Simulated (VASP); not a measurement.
Set up this calculation in VASP 6.6.1, as the native input.

* Task: relaxation of cell and atoms
* Functional: LDA
* Potentials or basis: VASP PAW LDA potentials, release 64 (Mg, O)
* Cutoff: 600 eV
* k mesh: 10 × 10 × 10
* Occupations: gaussian, width 0.02 eV
* Spin: no spin polarisation
* Dipole correction: no
* Further INCAR settings: ALGO = Normal; EDIFF = 1e-07; IBRION = 2; EDIFFG = -0.002; NSW = 100; ISIF = 3

The structure of MgO lies in POSCAR:

```
MgO
1.0
    0.0000000000      2.0970013900      2.0970013900
    2.0970013900      0.0000000000      2.0970013900
    2.0970013900      2.0970013900      0.0000000000
Mg O
1 1
Direct
    0.0000000000      0.0000000000      0.0000000000
    0.5000000000      0.5000000000      0.5000000000
```

These files were run (other wordings do the same):

INCAR

```
SYSTEM = MgO
PREC = Accurate
ENCUT = 600
EDIFF = 1E-7
ISMEAR = 0
SIGMA = 0.02
LREAL = .False.
LASPH = .True.
NELM = 120
ALGO = Normal
ISIF = 3
LWAVE = .False.
LCHARG = .False.
GGA = CA
IBRION = 2
NSW = 100
EDIFFG = -0.002
GGA_COMPAT = .False.
NELMIN = 4
```

KPOINTS

```
regular mesh
0
Gamma
  10 10 10
  0 0 0
```

Potentials or basis: VASP PAW LDA potentials, release 64 (Mg, O).

Launch:

```console
$ cat potpaw_LDA.64/Mg/POTCAR potpaw_LDA.64/O/POTCAR > POTCAR
$ mpirun -np 1 vasp_std > vasp.out
```

It gave:

```
Relaxed volume                        : 8.89 Å³/atom
Relaxed cell                          : a = 2.930 Å, b = 2.930 Å, c = 2.930 Å, α = 60.00°, β = 60.00°, γ = 60.00°
Space group after relaxing (to 0.1 Å) : Fm-3m (No. 225)
Energy gained by relaxing             : 6.4 meV/atom
Ionic steps                           : 3
Pressure after relaxing               : 0.0 GPa
Band gap on the k mesh                : 5.15 eV
```

Run time: 15 s on 1 thread of Intel Xeon 8481C, on a shared host, peak memory 0.14 GiB.
